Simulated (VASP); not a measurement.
# TiSi16 (a cell with a defect) in VASP: a series of runs, part 2 of 3

VASP 6.6.1. Earlier steps stand in the parts before.

## (3) Single point, PBE+D3(BJ)

Input file INCAR:

```
SYSTEM = TiSi16
ALGO = Normal
EDIFF = 1E-7
ENCUT = 520
GGA = PE
ISIF = 2
ISMEAR = -1
IVDW = 12
LASPH = .True.
LCHARG = .False.
LREAL = Auto
LWAVE = .False.
NBANDS = 52
NELM = 80
PREC = Accurate
SIGMA = 0.05
```

Input file KPOINTS:

```
k-points
0
Gamma
  2 2 2
  0 0 0
```

Input file POSCAR:

```
TiSi16
1.0
    0.0000000000      5.4300000000      5.4300000000
    5.4300000000      0.0000000000      5.4300000000
    5.4300000000      5.4300000000      0.0000000000
Si Ti
16 1
Direct
   -0.0361141805      0.0474217311      0.0392449355
    0.1303867403      0.1441068140      0.1488397790
    0.0111049724     -0.0145856354      0.5019889503
    0.1097882136      0.1272651934      0.6683149171
    0.0608379374      0.4959392265     -0.0408011050
    0.1290239411      0.6653775322      0.1046777164
   -0.0205156538      0.5174033149      0.4851565378
    0.1327716390      0.6212799263      0.6113351750
    0.4886924494     -0.0520073665      0.0466666667
    0.5965561694      0.1722099448      0.1127808471
    0.4776611418     -0.0044567219      0.4766482505
    0.6289134438      0.0714917127      0.6217679558
    0.5133333333      0.5267955801     -0.0223572744
    0.6739410681      0.5862062615      0.1179373849
    0.5078545120      0.4586095764      0.4988121547
    0.5980939227      0.6068232044      0.6225138122
    0.8729558011      0.8902117864      0.8795488029
```

Potentials or basis: VASP PAW PBE potentials, release 64 (Si, Ti_sv).

Launch:

```
$ cat potpaw_PBE.64/Si/POTCAR potpaw_PBE.64/Ti_sv/POTCAR > POTCAR
$ mpirun -np 1 vasp_std > vasp.out
```

OUTCAR:

```text
SYSTEM = TiSi16
   EDIFF = 1E-7
   ENCUT = 520
   GGA = PE
   ISIF = 2
   ISMEAR = -1
   IVDW = 12
   LASPH = .True.
   LREAL = Auto
   NELM = 80
   PREC = Accurate
 IVDW          = 12

 ion  position               nearest neighbor table
   1  0.964  0.047  0.039-  10 2.33   4 2.34   2 2.35   6 2.43  17 2.57
   2  0.130  0.144  0.149-   3 2.24   5 2.26   9 2.31   1 2.35
   3  0.011  0.985  0.502-   2 2.24   8 2.28  17 2.38  12 2.42   4 2.56
   4  0.110  0.127  0.668-   1 2.34  11 2.38   7 2.48   3 2.56  17 2.58
   5  0.061  0.496  0.959-   8 2.20   2 2.26   6 2.44  14 2.44  17 2.51
   6  0.129  0.665  0.105-   7 2.40  13 2.41   1 2.43   5 2.44  17 2.62
   7  0.979  0.517  0.485-   6 2.40  16 2.41   8 2.41   4 2.48
   8  0.133  0.621  0.611-   5 2.20   3 2.28  15 2.37   7 2.41  17 2.92
   9  0.489  0.948  0.047-   2 2.31  14 2.31  17 2.45  10 2.57  12 2.67
  10  0.597  0.172  0.113-  13 2.24  11 2.32   1 2.33   9 2.57  17 2.81
  11  0.478  0.996  0.477-  10 2.32  12 2.36   4 2.38  16 2.44
  12  0.629  0.071  0.622-  11 2.36   3 2.42  15 2.43   9 2.67  17 2.78
  13  0.513  0.527  0.978-  10 2.24  16 2.28  14 2.30   6 2.41
  14  0.674  0.586  0.118-  13 2.30   9 2.31  15 2.41   5 2.44  17 2.76
  15  0.508  0.459  0.499-  16 2.28   8 2.37  14 2.41  12 2.43
  16  0.598  0.607  0.623-  13 2.28  15 2.28   7 2.41  11 2.44
  17  0.873  0.890  0.880-   3 2.38   9 2.45   5 2.51   1 2.57   4 2.58   6 2.62  14 2.76  12 2.78
                            10 2.81   8 2.92

  LATTYP: Found a face centered cubic cell.
 ALAT       =    10.8600000000

  Lattice vectors:

 A1 = (   0.0000000000,   5.4300000000,   5.4300000000)
 A2 = (   5.4300000000,   0.0000000000,   5.4300000000)
 A3 = (   5.4300000000,   5.4300000000,   0.0000000000)

Analysis of symmetry for initial positions (statically):
=====================================================================
 Subroutine PRICEL returns:
 Original cell was already a primitive cell.

 Routine SETGRP: Setting up the symmetry group for a
 face centered cubic supercell.

 Subroutine GETGRP returns: Found  1 space group operations
 (whereof  1 operations were pure point group operations)
 out of a pool of 48 trial point group operations.

The static configuration has the point symmetry C_1 .

Analysis of symmetry for dynamics (positions and initial velocities):
=====================================================================
 Subroutine PRICEL returns:
 Original cell was already a primitive cell.

 Routine SETGRP: Setting up the symmetry group for a
 face centered cubic supercell.

 Subroutine GETGRP returns: Found  1 space group operations
 (whereof  1 operations were pure point group operations)
 out of a pool of 48 trial point group operations.

The dynamic configuration has the point symmetry C_1 .

 Subroutine INISYM returns: Found  1 space group operations
 (whereof  1 operations are pure point group operations),
 and found     1 'primitive' translations

----------------------------------------------------------------------------------------

                                     Primitive cell

  volume of cell :     320.2060

  direct lattice vectors                    reciprocal lattice vectors
     0.000000000  5.430000000  5.430000000    -0.092081031  0.092081031  0.092081031
     5.430000000  0.000000000  5.430000000     0.092081031 -0.092081031  0.092081031
     5.430000000  5.430000000  0.000000000     0.092081031  0.092081031 -0.092081031

  length of vectors
     7.679179644  7.679179644  7.679179644     0.159489025  0.159489025  0.159489025

  position of ions in fractional coordinates (direct lattice)
[... 76 lines left out ...]
   total plane-waves  NPLWV = 216000
   dimension x,y,z NGX =    60 NGY =   60 NGZ =   60
   dimension x,y,z NGXF=   120 NGYF=  120 NGZF=  120
   ions per type =              16   1
   NGX,Y,Z   is equivalent  to a cutoff of  12.99, 12.99, 12.99 a.u.
   NGXF,Y,Z  is equivalent  to a cutoff of  25.98, 25.98, 25.98 a.u.
 SYSTEM =  TiSi16
   PREC   = accura    normal or accurate (medium, high low for compatibility)
   ISTART =      0    job   : 0-new  1-cont  2-samecut
   ICHARG =      2    charge: 1-file 2-atom 10-const
   ISPIN  =      1    spin polarized calculation?
   LNONCOLLINEAR =      F non collinear calculations
   LSORBIT =      F    spin-orbit coupling
   LASPH  =      T    aspherical Exc in radial PAW
   ENCUT  =  520.0 eV  38.22 Ry    6.18 a.u.  14.28 14.28 14.28*2*pi/ulx,y,z
   NELM   =     80;   NELMIN=  2; NELMDL= -5     # of ELM steps
   EDIFF  = 0.1E-06   stopping-criterion for ELM
   LREAL  =      T    real-space projection
   EDIFFG = 0.1E-05   stopping-criterion for IOM
   NSW    =      0    number of steps for IOM
   IBRION =     -1    ionic relax: 0-MD 1-quasi-New 2-CG
   NFREE  =      0    steps in history (QN), initial steepest desc. (CG)
   ISIF   =      2    stress and relaxation
   ISYM   =      2    0-nonsym 1-usesym 2-fastsym
   POTIM  = 0.5000    time-step for ionic-motion
   TEBEG  =    0.0;   TEEND  =   0.0 temperature during run
   PSTRESS=    0.0 pullay stress
   NELECT =      76.0000    total number of electrons
   NUPDOWN=      -1.0000    fix difference up-down
   EMIN   =  10.00;   EMAX   =-10.00  energy-range for DOS
   EFERMI =   0.00;   METHOD = LEGACY
   ISMEAR =    -1;   SIGMA  =   0.05  broadening in eV -4-tet -1-fermi 0-gaus
   EFERMI_NEDOS =   21; number of points for ismear=-14 and -15
   IALGO  =     38    algorithm
   IMIX   =      4    mixing-type and parameters
     AMIX     =   0.40;   BMIX     =  1.00
     AMIX_MAG =   1.60;   BMIX_MAG =  1.00
  volume/ion in A,a.u.               =      18.84       127.11
  Fermi-wavevector in a.u.,A,eV,Ry     =   1.013607  1.915439 13.978610  1.027399
  Thomas-Fermi vector in A             =   2.146786
   LORBIT       =      0    0 simple, 1 ext, 2 COOP (PROOUT), +10 PAW based schemes
   GGA     = PE    functional components
   LHFCALC =     F    Hartree Fock is set to
   AEXX    =    0.0000 exact exchange contribution
   IVDW    =    12    specifies the selected vdW correction
   LEPSILON=     F    determine dielectric tensor
   LRPA    =     F    only Hartree local field effects (RPA)
 non-spin polarized calculation
  energy-cutoff  :      520.00
  volume of cell :      320.21
 maximum number of plane-waves:      8646
 NGX is ok and might be reduce to    60

 number of electron      76.0000000 magnetization

 Free energy of the ion-electron system (eV)
  ---------------------------------------------------
  ext. energy  EPLUGINS =         0.00000000
  ---------------------------------------------------
  free energy    TOTEN  =       -90.71842283 eV

  energy without entropy =      -90.66029543  energy(sigma->0) =      -90.68935913

 E-fermi :   6.7937     XC(G=0):  -9.7890

 val. band max:        6.7280401383   @ k =   0.5000   0.5000   0.0000
 cond. band min:       6.8383592056   @ k =   0.5000   0.5000   0.5000
 fundamental gap:      0.1103190673
 Fermi energy:         6.7937213034

 k-point     1 :       0.0000    0.0000    0.0000
  band No.  band energies     occupation
      1     -49.8992      2.00000
      2     -26.2883      2.00000
      3     -26.2705      2.00000
      4     -26.2143      2.00000
      5      -5.7356      2.00000
      6      -3.6249      2.00000
[... 413 lines left out ...]
     49       9.7653      0.00000
     50      10.3587      0.00000
 [bands above 50 left out]

------------------------ aborting loop because EDIFF is reached ----------------------------------------

 Edisp (eV)   -5.83800

 E8    (eV) :    -2.4404

  FORCE on cell =-STRESS in cart. coord.  units (eV):
  Direction    XX          YY          ZZ          XY          YZ          ZX
  --------------------------------------------------------------------------------------
  -------------------------------------------------------------------------------------
  Total      -1.90665     1.56493     1.02405     1.22870    -3.74410    -0.26762
  in kB      -9.54007     7.83027     5.12393     6.14792   -18.73391    -1.33906
  external pressure =        1.14 kB  Pullay stress =        0.00 kB

 VOLUME and BASIS-vectors are now :
 -----------------------------------------------------------------------------
  energy-cutoff  :      520.00
  volume of cell :      320.21
      direct lattice vectors                 reciprocal lattice vectors
     0.000000000  5.430000000  5.430000000    -0.092081031  0.092081031  0.092081031
     5.430000000  0.000000000  5.430000000     0.092081031 -0.092081031  0.092081031
     5.430000000  5.430000000  0.000000000     0.092081031  0.092081031 -0.092081031

 POSITION                                       TOTAL-FORCE (eV/Angst)
 -----------------------------------------------------------------------------------
      0.47060      5.44700      5.49140        -0.186003      0.295323      0.236716
      1.59070      1.51620      1.49050        -0.970749     -0.099105     -0.150222
      8.07660      2.78610      5.41110         0.887810     -0.456604      0.323256
      4.32000      4.22510      1.28720        -0.413910     -1.235588      1.186740
      7.90140      5.53880      3.02330         1.530306      0.471327     -0.754948
      4.18140      1.26900      4.31360         0.220156      0.979712     -0.342246
[... 9 lines left out ...]
      6.67530      6.62790      6.54270        -0.144286     -0.140240      1.799588
      9.60980      9.51610      9.57400         0.244674      0.186181     -0.629662
 -----------------------------------------------------------------------------------
    total drift:                                0.000835      0.000700      0.012792

  FREE ENERGIE OF THE ION-ELECTRON SYSTEM (eV)
  ---------------------------------------------------
  free  energy   TOTEN  =       -96.5564194494 eV

  energy  without entropy=      -96.4982920553  energy(sigma->0) =      -96.52735575
```

Wall time 3.7 min (1 thread of AMD EPYC 9R45 (Zen 5), shared host); peak memory 0.45 GiB.

Results:

```
Free energy                : -96.5564 eV
Pressure                   : 0.1 GPa
Largest force              : 1.935 eV/Å
Band gap on the k mesh     : zero (bands 38 and 39 overlap by 0.46 eV)
Dispersion energy per atom : -0.343 eV
```

Forces in eV/Å, atoms in the order of the input:
```
Si  -0.186  0.295  0.237
Si  -0.971 -0.099 -0.150
Si   0.888 -0.457  0.323
Si  -0.414 -1.236  1.187
Si   1.530  0.471 -0.755
Si   0.220  0.980 -0.342
Si  -0.071  0.583 -0.378
Si  -1.634 -1.032  0.096
Si   0.053 -0.772  1.267
Si  -1.275  0.494 -1.234
Si   0.410  0.920 -0.792
Si   0.909  0.093  0.132
Si   0.957 -0.888 -0.110
Si   0.155  0.622 -0.273
Si  -0.673 -0.021 -0.378
Si  -0.144 -0.140  1.800
Ti   0.245  0.186 -0.630
```

Caveat: the k points lie up to 0.50 Å⁻¹ apart; the atoms stand as in a frame of molecular dynamics.

(Part 2 of 3 ends here.)

The gap in the log of VASP goes by the Fermi energy; the results here count the filled bands.